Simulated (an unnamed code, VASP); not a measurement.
# Two plane-wave programs on HPt12

```
Pt H
1.0
     5.61458    0.00000    0.00000
     0.00000    5.61458    0.00000
     0.00000    0.00000   20.85166
Pt H
12 1
Cartesian
  1.4036 1.4036 4.0000
  1.4036 4.2109 4.0000
  4.2109 1.4036 4.0000
  4.2109 4.2109 4.0000
  0.0000 0.0000 5.9265
  0.0000 2.8073 5.9265
  2.8073 0.0000 5.9265
  2.8073 2.8073 5.9265
  1.4036 1.4036 7.8517
  1.4036 4.2109 7.8517
  4.2109 1.4036 7.8517
  4.2109 4.2109 7.8517
  1.4036 1.4036 10.5817
```

Alike in both runs: task single point; functional PBE; k mesh 5 × 5 × 1; occupations gaussian, width 0.1 eV; collinear spin.

|  | VASP | unnamed code |
| --- | --- | --- |
| version | VASP 6.6.1 | unnamed code |
| potentials or method | VASP PAW PBE potentials, release 64 (Pt, H) | scalar-relativistic, plane waves, PAW |
| plane-wave cutoff (eV) | 520 | 420 |
| valence electrons in the cell | 121 | 217 |

```csv
,VASP,unnamed code,unnamed code less VASP
gap on the k mesh at the Fermi level (eV),none,none,-
rms of the force components (eV/Å),0.189,0.192,+0.0031
net moment per atom (μB),0.10,0.10,+0.001
size of the moment on the site where the two differ most (μB),0.31,0.66,+0.353
"work function, face that differs most (eV)",5.67,5.66,-0.001
```

Site moments also hang on the region over which each program counts them. Atom by atom the forces differ by 0.009 eV/Å (rms over components). A gap of «none» marks a metal or a gap that the smearing closes. VASP's potentials hold 121 valence electrons a cell and the unnamed code's 217, so a difference there can come from the potentials and not from the codes.

Neither program's run includes spin-orbit coupling.

Run times:

- unnamed code: 51 s of wall time on 4 threads of an Arm Neoverse V2, started by `dft run input.yaml --threads 4 --pin off --max-ram 12288MiB --backend cpu --events-out ev --progress --plain --runs-dir out`.

Each time is that of a single run on a host shared with other jobs, which can slow it. A time includes anything else that the run computed. The unnamed code was a development build. These times show the scale of the cost.
